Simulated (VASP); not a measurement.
A run of VASP 6.6.1 is set up as follows.

INCAR

```
SYSTEM = Li2O
PREC = Accurate
ENCUT = 750
EDIFF = 1E-6
ISMEAR = 0
SIGMA = 0.01
LREAL = .FALSE.
LASPH = .TRUE.
NELM = 120
ALGO = Normal
ISIF = 2
LWAVE = .FALSE.
LCHARG = .FALSE.
GGA = PE
NBANDS = 13
GGA_COMPAT = .FALSE.
```

Contents of KPOINTS:

```
regular mesh
0
G
  4 4 4
  0 0 0
```

File POSCAR:

```
Li2O
1.0
    0.0000000000      2.1836443700      2.1836443700
    2.1836443700      0.0000000000      2.1836443700
    2.1836443700      2.1836443700      0.0000000000
O Li
1 2
Direct
    0.0000000000      0.0000000000      0.0000000000
    0.2500000000      0.2500000000      0.2500000000
    0.7500000000      0.7500000000      0.7500000000
```

Potentials or basis: VASP PAW PBE potentials, release 64 (O, Li_sv).

The run is started by

```sh
$ cat potpaw_PBE.64/O/POTCAR potpaw_PBE.64/Li_sv/POTCAR > POTCAR
$ mpirun -np 1 vasp_std > vasp.out
```

Problem. What does it give for the pressure?

Solution. 19.2 GPa.

Problem. Predict the band gap on the k mesh.

Solution. 5.29 eV, indirect (least direct gap 6.61 eV).

Caveat: the k points lie up to 0.62 Å⁻¹ apart. A k mesh can miss the band edges.

Run time: the PBE single point behind this (3 atoms in its input) took 8.8 s of wall time on one MPI rank of Intel Xeon 8259CL. The host was shared with other jobs.
